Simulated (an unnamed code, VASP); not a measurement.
## Two plane-wave programs on NaY

```
Na Y
1.0
     3.52436    0.00000    0.00000
     0.00000    3.52436    0.00000
     0.00000    0.00000    3.52436
Na Y
1 1
Direct
  0.00000 0.00000 0.00000
  0.50000 0.50000 0.50000
```

Change from the starting cell: species swapped into the HoAu type (Pm-3m, No. 221).

Alike in both runs: task relaxation of cell and atoms; functional PBE; k mesh 6 × 6 × 6; occupations gaussian, width 0.1 eV; no spin polarisation.

|  | VASP | unnamed code |
| --- | --- | --- |
| version | VASP 6.6.1 | unnamed code |
| potentials or method | VASP PAW PBE potentials, release 64 (Na_sv, Y_sv), cutoff 970 eV | scalar-relativistic, plane waves, PAW |
| valence electrons in the cell | 20 | 20 |

VASP gave:

```
gap on the k mesh at the Fermi level, each at its own relaxed structure (eV) : none
relaxed volume (Å³/atom)                                                     : 32.22
relaxed length of the cell vector where the two differ most in proportion (Å)              : 4.009
```

Q: Which values does the unnamed code return?

A: gap on the k mesh at the Fermi level, each at its own relaxed structure (eV): none; relaxed volume (Å³/atom): 31.82; relaxed length of the cell vector where the two differ most in proportion (Å): 3.992.

A gap of «none» marks a metal or a gap that the smearing closes.

Noted on VASP's run: the volume moved by over 15 %.

Run times:

- unnamed code: 5.6 s of wall time on 1 thread of an Arm Neoverse V1, started by `dft run input.yaml --threads 1 --pin off --max-ram 2048MiB --backend cpu --events-out ev --progress --plain --runs-dir out`.

Each run was timed once on a host shared with other jobs, which can slow it. The unnamed code's time covers its whole relaxation, of 6 steps. The unnamed code was a development build.
